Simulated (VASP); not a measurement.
# Sn2GeO2 (Pmmm) in VASP: single point with PBE

Aim: the single point of Sn2GeO2 with PBE.

Program: VASP 6.6.1. These are calculated values, not measurements. Logs are shortened: lines on timing, memory, paths and dates and some standing lists are left out, and cuts for length are marked.

## (1) The cell of the first run

It takes space group Pmmm (No. 47, orthorhombic). Conventional cell: a = 3.198 Å, b = 5.202 Å, c = 5.862 Å, α = 90.00°, β = 90.00°, γ = 90.00°. Within 2.7 Å of Sn (site symmetry mmm) lie 4 O at 2.07 Å. Within 3.9 Å of Sn (site symmetry mmm) lie 4 Sn at 2.93 to 3.20 Å and 4 Ge at 3.05 Å and 8 O at 3.59 Å. Within 4.0 Å of Ge (site symmetry mmm) lie 4 Sn at 3.05 Å and 2 Ge at 3.20 Å and 4 O at 3.20 Å. Within 2.7 Å of O (site symmetry m2m) lie 2 Sn at 2.07 Å and 2 O at 2.57 to 2.63 Å.

The cell was generated, and may not be a known phase.

## (2) Single point, PBE

File INCAR:

```
SYSTEM = Sn2GeO2
PREC     = Accurate       ! precision mode
ENCUT    = 600            ! plane-wave cutoff, eV
EDIFF    = 1E-6           ! SCF threshold, eV
ISMEAR   = 0              ! smearing method
SIGMA    = 0.15           ! smearing width, eV
LREAL    = .FALSE.        ! projectors in reciprocal space
LASPH    = .TRUE.         ! aspherical terms in the spheres
NELM     = 120            ! most SCF steps
ALGO     = Normal         ! electronic algorithm
ISIF     = 2              ! what is computed and relaxed
LWAVE    = .FALSE.        ! write WAVECAR
LCHARG   = .FALSE.        ! write CHGCAR
GGA      = PE             ! functional
NBANDS   = 35             ! bands
GGA_COMPAT= .FALSE.
```

File KPOINTS:

```
regular mesh
0
G
  3 3 2
  0 0 0
```

File POSCAR:

```
Sn2GeO2
1.0
    3.1983343675      0.0000000000      0.0000000000
    0.0000000000      5.8624191788      0.0000000000
    0.0000000000      0.0000000000      5.2016612157
Sn Ge O
2 1 2
Direct
    0.0000000000      0.0000000000      0.0000000000
    0.0000000000      0.5000000000      0.0000000000
    0.5000000000      0.5000000000      0.5000000000
    0.5000000000      0.0000000000      0.2529663821
    0.5000000000      0.0000000000      0.7470336179
```

Potentials or basis: VASP PAW PBE potentials, release 64 (Sn_d, Ge_d, O).

Launch:

```
> cat potpaw_PBE.64/Sn_d/POTCAR potpaw_PBE.64/Ge_d/POTCAR potpaw_PBE.64/O/POTCAR > POTCAR
> mpirun -np 1 vasp_std > vasp.out
```

OUTCAR:

```text
SYSTEM = Sn2GeO2
   PREC = Accurate
   ENCUT = 600
   EDIFF = 1E-6
   ISMEAR = 0
   LREAL = .FALSE.
   LASPH = .TRUE.
   NELM = 120
   ISIF = 2
   GGA = PE

 ion  position               nearest neighbor table
   1  0.000  0.000  0.000-   4 2.07   5 2.07   4 2.07   5 2.07   2 2.93   2 2.93
   2  0.000  0.500  0.000-   1 2.93   1 2.93   3 3.05   3 3.05   3 3.05   3 3.05
   3  0.500  0.500  0.500-   2 3.05   2 3.05   2 3.05   2 3.05
   4  0.500  0.000  0.253-   1 2.07   1 2.07
   5  0.500  0.000  0.747-   1 2.07   1 2.07

  LATTYP: Found a simple orthorhombic cell.
 ALAT       =     3.1983343675
 B/A-ratio  =     1.6263656698
 C/A-ratio  =     1.8329600677

  Lattice vectors:

 A1 = (  -3.1983343675,   0.0000000000,   0.0000000000)
 A2 = (   0.0000000000,   0.0000000000,   5.2016612157)
 A3 = (   0.0000000000,   5.8624191788,   0.0000000000)

Analysis of symmetry for initial positions (statically):
=====================================================================
 Subroutine PRICEL returns:
 Original cell was already a primitive cell.

 Routine SETGRP: Setting up the symmetry group for a
 simple orthorhombic supercell.

 Subroutine GETGRP returns: Found  8 space group operations
 (whereof  8 operations were pure point group operations)
 out of a pool of  8 trial point group operations.

The static configuration has the point symmetry D_2h.

Analysis of symmetry for dynamics (positions and initial velocities):
=====================================================================
 Subroutine PRICEL returns:
 Original cell was already a primitive cell.

 Routine SETGRP: Setting up the symmetry group for a
 simple orthorhombic supercell.

 Subroutine GETGRP returns: Found  8 space group operations
 (whereof  8 operations were pure point group operations)
 out of a pool of  8 trial point group operations.

The dynamic configuration has the point symmetry D_2h.

 Subroutine INISYM returns: Found  8 space group operations
 (whereof  8 operations are pure point group operations),
 and found     1 'primitive' translations

----------------------------------------------------------------------------------------

                                     Primitive cell

  volume of cell :      97.5310

  direct lattice vectors                    reciprocal lattice vectors
     3.198334368  0.000000000  0.000000000     0.312662744  0.000000000  0.000000000
     0.000000000  5.862419179  0.000000000     0.000000000  0.170578045  0.000000000
     0.000000000  0.000000000  5.201661216     0.000000000  0.000000000  0.192246276

  length of vectors
     3.198334368  5.862419179  5.201661216     0.312662744  0.170578045  0.192246276

  position of ions in fractional coordinates (direct lattice)
     0.000000000  0.000000000  0.000000000
     0.000000000  0.500000000  0.000000000
     0.500000000  0.500000000  0.500000000
     0.500000000  0.000000000  0.252966382
     0.500000000  0.000000000  0.747033618

  ion indices of the primitive-cell ions
   primitive index   ion index
                 1           1
                 2           2
                 3           3
                 4           4
                 5           5

----------------------------------------------------------------------------------------

 KPOINTS: regular mesh

Automatic generation of k-mesh.
 Grid dimensions read from file:
 generate k-points for:    3    3    2

 Generating k-lattice:

  Cartesian coordinates                     Fractional coordinates (reciprocal lattice)
     0.104220915  0.000000000  0.000000000     0.333333333  0.000000000  0.000000000
     0.000000000  0.056859348  0.000000000     0.000000000  0.333333333  0.000000000
     0.000000000  0.000000000  0.096123138     0.000000000  0.000000000  0.500000000

  Length of vectors
     0.104220915  0.056859348  0.096123138

  Shift w.r.t. Gamma in fractional coordinates (k-lattice)
     0.000000000  0.000000000  0.000000000

 Subroutine IBZKPT returns following result:
 ===========================================

 Found      8 irreducible k-points:

 Following reciprocal coordinates:
            Coordinates               Weight
  0.000000  0.000000  0.000000      1.000000
  0.333333  0.000000  0.000000      2.000000
  0.000000  0.333333  0.000000      2.000000
  0.333333  0.333333  0.000000      4.000000
  0.000000  0.000000  0.500000      1.000000
  0.333333  0.000000  0.500000      2.000000
  0.000000  0.333333  0.500000      2.000000
  0.333333  0.333333  0.500000      4.000000
   k-points           NKPTS =      8   k-points in BZ     NKDIM =      8   number of bands    NBANDS=     35
   number of dos      NEDOS =    301   number of ions     NIONS =      5
   total plane-waves  NPLWV =  56448
   dimension x,y,z NGX =    28 NGY =   48 NGZ =   42
   dimension x,y,z NGXF=    56 NGYF=   96 NGZF=   84
   ions per type =               2   1   2
   NGX,Y,Z   is equivalent  to a cutoff of  14.55, 13.61, 13.42 a.u.
   NGXF,Y,Z  is equivalent  to a cutoff of  29.11, 27.22, 26.85 a.u.
 SYSTEM =  Sn2GeO2
   PREC   = accura    normal or accurate (medium, high low for compatibility)
   ISTART =      0    job   : 0-new  1-cont  2-samecut
   ICHARG =      2    charge: 1-file 2-atom 10-const
   ISPIN  =      1    spin polarized calculation?
   LNONCOLLINEAR =      F non collinear calculations
   LSORBIT =      F    spin-orbit coupling
   LASPH  =      T    aspherical Exc in radial PAW
   ENCUT  =  600.0 eV  44.10 Ry    6.64 a.u.   6.39 11.71 10.39*2*pi/ulx,y,z
   NELM   =    120;   NELMIN=  2; NELMDL= -5     # of ELM steps
   EDIFF  = 0.1E-05   stopping-criterion for ELM
   LREAL  =      F    real-space projection
   EDIFFG = 0.1E-04   stopping-criterion for IOM
   NSW    =      0    number of steps for IOM
   IBRION =     -1    ionic relax: 0-MD 1-quasi-New 2-CG
   NFREE  =      0    steps in history (QN), initial steepest desc. (CG)
   ISIF   =      2    stress and relaxation
   ISYM   =      2    0-nonsym 1-usesym 2-fastsym
   POTIM  = 0.5000    time-step for ionic-motion
   TEBEG  =    0.0;   TEEND  =   0.0 temperature during run
   PSTRESS=    0.0 pullay stress
   NELECT =      54.0000    total number of electrons
   NUPDOWN=      -1.0000    fix difference up-down
   EMIN   =  10.00;   EMAX   =-10.00  energy-range for DOS
   EFERMI =   0.00;   METHOD = LEGACY
   ISMEAR =     0;   SIGMA  =   0.15  broadening in eV -4-tet -1-fermi 0-gaus
   EFERMI_NEDOS =   21; number of points for ismear=-14 and -15
   IALGO  =     38    algorithm
   IMIX   =      4    mixing-type and parameters
     AMIX     =   0.40;   BMIX     =  1.00
     AMIX_MAG =   1.60;   BMIX_MAG =  1.00
  volume/ion in A,a.u.               =      19.51       131.63
  Fermi-wavevector in a.u.,A,eV,Ry     =   1.344286  2.540333 24.587170  1.807106
  Thomas-Fermi vector in A             =   2.472292
   LORBIT       =      0    0 simple, 1 ext, 2 COOP (PROOUT), +10 PAW based schemes
   GGA     = PE    functional components
   LHFCALC =     F    Hartree Fock is set to
   AEXX    =    0.0000 exact exchange contribution
   IVDW    =     0    specifies the selected vdW correction
   LEPSILON=     F    determine dielectric tensor
   LRPA    =     F    only Hartree local field effects (RPA)
 non-spin polarized calculation
 Gauss-broadening in eV      SIGMA  =   0.15
  energy-cutoff  :      600.00
  volume of cell :       97.53
 maximum number of plane-waves:      3279
 NGX is ok and might be reduce to    28

 number of electron      53.9999993 magnetization

 Free energy of the ion-electron system (eV)
  ---------------------------------------------------
  ext. energy  EPLUGINS =         0.00000000
  ---------------------------------------------------
  free energy    TOTEN  =       -23.68880587 eV

  energy without entropy =      -23.66209275  energy(sigma->0) =      -23.67544931

 E-fermi :   4.9090     XC(G=0): -10.0046

 val. band max:        4.7448535195   @ k =   0.3333   0.0000   0.0000
 cond. band min:       4.9558601459   @ k =   0.3333   0.3333   0.0000
 fundamental gap:      0.2110066263
 Fermi energy:         4.9089954311

 k-point     1 :       0.0000    0.0000    0.0000
  band No.  band energies     occupation
      1     -19.5550      2.00000
      2     -19.4956      2.00000
      3     -19.4898      2.00000
      4     -19.3538      2.00000
      5     -19.3336      2.00000
      6     -16.6741      2.00000
[... 27 lines left out ...]
     34      13.5671      0.00000
     35      14.6760      0.00000

 k-point     2 :       0.3333    0.0000    0.0000
  band No.  band energies     occupation
      1     -19.5446      2.00000
      2     -19.5005      2.00000
      3     -19.4942      2.00000
      4     -19.3450      2.00000
      5     -19.3274      2.00000
      6     -16.5387      2.00000
[... 27 lines left out ...]
     34      12.7917      0.00000
     35      13.0035      0.00000

 k-point     3 :       0.0000    0.3333    0.0000
  band No.  band energies     occupation
      1     -19.5549      2.00000
      2     -19.4956      2.00000
      3     -19.4898      2.00000
      4     -19.3538      2.00000
      5     -19.3336      2.00000
      6     -16.6421      2.00000
[... 27 lines left out ...]
     34      13.4601      0.00000
     35      13.6131      0.00000

 k-point     4 :       0.3333    0.3333    0.0000
  band No.  band energies     occupation
      1     -19.5445      2.00000
      2     -19.5005      2.00000
      3     -19.4942      2.00000
      4     -19.3450      2.00000
      5     -19.3274      2.00000
      6     -16.5384      2.00000
[... 27 lines left out ...]
     34      11.9145      0.00000
     35      12.1539      0.00000

 k-point     5 :       0.0000    0.0000    0.5000
  band No.  band energies     occupation
      1     -19.5542      2.00000
      2     -19.4954      2.00000
      3     -19.4898      2.00000
      4     -19.3532      2.00000
      5     -19.3322      2.00000
      6     -16.6629      2.00000
[... 27 lines left out ...]
     34      13.4902      0.00000
     35      14.5214      0.00000

 k-point     6 :       0.3333    0.0000    0.5000
  band No.  band energies     occupation
      1     -19.5448      2.00000
      2     -19.5006      2.00000
      3     -19.4943      2.00000
      4     -19.3463      2.00000
      5     -19.3278      2.00000
      6     -16.5553      2.00000
[... 27 lines left out ...]
     34      12.1191      0.00000
     35      12.9571      0.00000

 k-point     7 :       0.0000    0.3333    0.5000
  band No.  band energies     occupation
      1     -19.5541      2.00000
      2     -19.4954      2.00000
      3     -19.4898      2.00000
      4     -19.3532      2.00000
      5     -19.3322      2.00000
      6     -16.6300      2.00000
[... 27 lines left out ...]
     34      11.4531      0.00000
     35      14.3071      0.00000

 k-point     8 :       0.3333    0.3333    0.5000
  band No.  band energies     occupation
      1     -19.5448      2.00000
      2     -19.5006      2.00000
      3     -19.4943      2.00000
      4     -19.3463      2.00000
      5     -19.3278      2.00000
      6     -16.5551      2.00000
[... 27 lines left out ...]
     34      11.7677      0.00000
     35      12.8160      0.00000

------------------------ aborting loop because EDIFF is reached ----------------------------------------

  FORCE on cell =-STRESS in cart. coord.  units (eV):
  Direction    XX          YY          ZZ          XY          YZ          ZX
  --------------------------------------------------------------------------------------
  -------------------------------------------------------------------------------------
  Total        0.2337071      0.2216655      0.1038446      0.0000000      0.0000000      0.0000000
  in kB        3.8391914      3.6413796      1.7058925      0.0000000      0.0000000      0.0000000
  external PRESSURE =       3.0621545 kB  Pullay stress =       0.0000000 kB

 VOLUME and BASIS-vectors are now :
 -----------------------------------------------------------------------------
  energy-cutoff  :      600.00
  volume of cell :       97.53
      direct lattice vectors                 reciprocal lattice vectors
     3.198334368  0.000000000  0.000000000     0.312662744  0.000000000  0.000000000
     0.000000000  5.862419179  0.000000000     0.000000000  0.170578045  0.000000000
     0.000000000  0.000000000  5.201661216     0.000000000  0.000000000  0.192246276

 POSITION                                       TOTAL-FORCE (eV/Angst)
 -----------------------------------------------------------------------------------
      0.00000      0.00000      0.00000        -0.000000      0.000000      0.000000
      0.00000      2.93121      0.00000        -0.000000      0.000000      0.000000
      1.59917      2.93121      2.60083        -0.000000      0.000000      0.000000
      1.59917      0.00000      1.31585        -0.000000      0.000000      0.069280
      1.59917      0.00000      3.88582         0.000000      0.000000     -0.069280
 -----------------------------------------------------------------------------------
    total drift:                                0.000000      0.000000      0.000000

  FREE ENERGIE OF THE ION-ELECTRON SYSTEM (eV)
  ---------------------------------------------------
  free  energy   TOTEN  =       -23.6888058710 eV

  energy  without entropy=      -23.6620927503  energy(sigma->0) =      -23.67544931
```

It took 38 s on 1 thread of Intel Xeon (Emerald Rapids), shared host; peak memory 0.24 GiB.

Results:

```yaml
Free_energy: -23.6888 eV
Pressure: 0.3 GPa
Largest_force: 0.069 eV/Å
Band_gap_on_the_k_mesh: zero (bands 27 and 28 overlap by 1.93 eV)
```

Forces in eV/Å, atoms in the order of the input:
```
Sn   0.000  0.000  0.000
Sn   0.000  0.000  0.000
Ge   0.000  0.000  0.000
O    0.000  0.000  0.069
O    0.000  0.000 -0.069
```

Stress tensor (GPa, compression positive):
```
0.38 0.00 0.00
0.00 0.36 0.00
0.00 0.00 0.17
```

Levels at points of the mesh, in eV from the Fermi level:
| k point | band 25 | band 26 | band 27 | band 28 | band 29 | band 30 |
| --- | --- | --- | --- | --- | --- | --- |
| (0.00, 0.00, 0.00) | -1.46 | -0.62 | 0.18 | 0.79 | 1.49 | 4.37 |
| (0.00, 0.00, 0.50) | -1.69 | 0.36 | 1.62 | 1.62 | 2.93 | 3.50 |

Caveat: the k points lie up to 0.65 Å⁻¹ apart, too coarse for converged energies and pressures of a metal; spin-orbit coupling is left out, which moves the levels of the heavy elements.

The gap in the log of VASP goes by the Fermi energy; the results here count the filled bands.